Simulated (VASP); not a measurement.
Set up this calculation in VASP 6.6.1, as the native input.

- Task: single point
- Functional: PBE0
- Potentials or basis: VASP PAW PBE potentials, release 64 (As_d)
- Cutoff: 400 eV
- k mesh: 4 × 4 × 4
- Occupations: fermi-dirac, width 0.05 eV
- Spin: no spin polarisation
- Dipole correction: no
- Grid for exact exchange (PRECFOCK): Normal
- Further INCAR settings: ALGO = Normal; EDIFF = 1e-06; NBANDS = 22
- Share of exact exchange: 0.25

As:

```
As
1.0
     1.91768    1.10718    3.58298
    -1.91768    1.10718    3.58298
     0.00000   -2.21435    3.58298
As
2
Direct
  0.22600 0.22600 0.22600
  0.77400 0.77400 0.77400
```

One way to write it, as run:

POSCAR

```
As
1.0
    1.9176846343      1.1071757398      3.5829826684
   -1.9176846343      1.1071757398      3.5829826684
    0.0000000000     -2.2143514796      3.5829826684
As
2
Direct
    0.2260000000      0.2260000000      0.2260000000
    0.7740000000      0.7740000000      0.7740000000
```

INCAR.step1

```
PREC     = Accurate       # precision mode
ENCUT    = 400            # plane-wave cutoff, eV
EDIFF    = 1E-5           # SCF threshold, eV
ISMEAR   = -1             # smearing method
SIGMA    = 0.05           # smearing width, eV
LREAL    = False          # projectors in reciprocal space
LASPH    = True           # aspherical terms in the spheres
NELM     = 120            # most SCF steps
ALGO     = Normal         # electronic algorithm
ISIF     = 2              # what is computed and relaxed
LWAVE    = True           # write WAVECAR
GGA      = PE             # functional
NBANDS   = 22             # bands
GGA_COMPAT= False
```

INCAR.step2

```
PREC     = Accurate       # precision mode
ENCUT    = 400            # plane-wave cutoff, eV
EDIFF    = 1E-6           # SCF threshold, eV
ISMEAR   = -1             # smearing method
SIGMA    = 0.05           # smearing width, eV
LREAL    = False          # projectors in reciprocal space
LASPH    = True           # aspherical terms in the spheres
NELM     = 120            # most SCF steps
ALGO     = Normal         # electronic algorithm
ISIF     = 2              # what is computed and relaxed
LWAVE    = False          # write WAVECAR
LCHARG   = True           # write CHGCAR
GGA      = PE             # functional
LHFCALC  = True           # exact exchange
AEXX     = 0.25           # exact-exchange fraction
PRECFOCK = Normal       
LELF     = True           # ELF
LVHAR    = True         
ISTART   = 1            
NBANDS   = 22             # bands
GGA_COMPAT= False
```

KPOINTS

```
Automatic mesh
0
Gamma
  4 4 4
```

Potentials or basis: VASP PAW PBE potentials, release 64 (As_d).

The run is started by

```bash
$ cat potpaw_PBE.64/As_d/POTCAR > POTCAR
$ cp INCAR.step1 INCAR
$ mpirun -np 1 vasp_std > vasp.out
$ cp INCAR.step2 INCAR
$ mpirun -np 1 vasp_std > vasp.out
```

Results of the run:

| Quantity | Value |
| --- | --- |
| Pressure | -3.5 GPa |
| Largest force | 0.536 eV/Å |
| Band gap on the k mesh | 1.18 eV (least direct gap 1.18 eV) |

Caveat: the k points lie up to 0.49 Å⁻¹ apart; the PAW data sets were made with another functional, which shifts forces and pressure a little.

Wall time 11 min on 1 thread of Intel(R) Xeon(R) 6975P-C (Granite Rapids), with other jobs on the host, peak memory 0.16 GiB.
